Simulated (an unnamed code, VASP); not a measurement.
# Au: VASP beside the unnamed code

INCAR

```
  PREC = Accurate
  ENCUT = 500
  EDIFF = 1E-7
  ISMEAR = 0
  SIGMA = 0.1
  LREAL = False
  LASPH = True
  NELM = 120
  ALGO = Normal
  ISIF = 3
  LWAVE = False
  LCHARG = False
  GGA = PE
  IBRION = 2
  NSW = 90
  EDIFFG = -0.0325
  GGA_COMPAT = False
  NELMIN = 4
```

KPOINTS

```
Automatic mesh
0
Gamma
  6 6 6
```

File POSCAR:

```
Au
1.0
    3.1865620132      0.0000000000      0.0000000000
    0.0000000000      3.1865620132      0.0000000000
    0.0000000000      0.0000000000      3.1865620132
Au
1
Direct
    0.0000000000      0.0000000000      0.0000000000
```

Input for the unnamed code:

```yaml
crystal:
  lattice:
    - [3.1865620132, 0.0, 0.0]
    - [0.0, 3.1865620132, 0.0]
    - [0.0, 0.0, 3.1865620132]
  atoms:
    - { symbol: Au, position: [0.0, 0.0, 0.0] }
basis:
  ecutwfc: 420
kpoints:
  mp_grid: { grid: [6, 6, 6] }
hamiltonian:
  xc: pbe
scf:
  occupations: { method: gaussian, width: 0.1 }
output:
  forces: true
  stress: true
  eigenvalues: true
relax:
  adjacent_minimum: "off"
  f_tol: 0.0325
  max_steps: 70
  cell: { stress_tol: 0.24 }
```

Alike in both runs: task relaxation of cell and atoms; functional PBE; k mesh 6 × 6 × 6; occupations gaussian, width 0.1 eV; no spin polarisation.

|  | VASP | unnamed code |
| --- | --- | --- |
| version | VASP 6.6.1 | unnamed code |
| potentials or method | VASP PAW PBE potentials, release 64 (Au), cutoff 500 eV | scalar-relativistic, plane waves, PAW |
| valence electrons in the cell | 11 | 19 |

VASP gave:

| Quantity | Value |
| --- | --- |
| gap on the k mesh at the Fermi level, each at its own relaxed structure (eV) | none |
| relaxed volume (Å³/atom) | 20.40 |
| relaxed cell length with the largest relative difference (Å) | 2.732 |

Problem. What did the unnamed code give for the same quantities?

Solution. gap on the k mesh at the Fermi level, each at its own relaxed structure (eV): none; relaxed volume (Å³/atom): 20.41; relaxed cell length with the largest relative difference (Å): 2.733.

A gap of «none» marks a metal or a gap that the smearing closes. VASP's potentials hold 11 valence electrons a cell and the unnamed code's 19, so a difference there can come from the potentials and not from the codes.

Neither program's run includes spin-orbit coupling. Noted on VASP's run: the volume moved by over 15 %.

How long it took:

- unnamed code: 5.7 s of wall time on 2 threads of an Intel Xeon at 2.5 GHz (Skylake/Cascade Lake), started by `dft run input.yaml --threads 2 --pin off --max-ram 5120MiB --backend cpu --events-out ev --progress --plain --runs-dir out`.

Each time is that of a single run on a shared host, so it is rough. The unnamed code's time covers its whole relaxation, of 7 steps. The unnamed code was a development build.
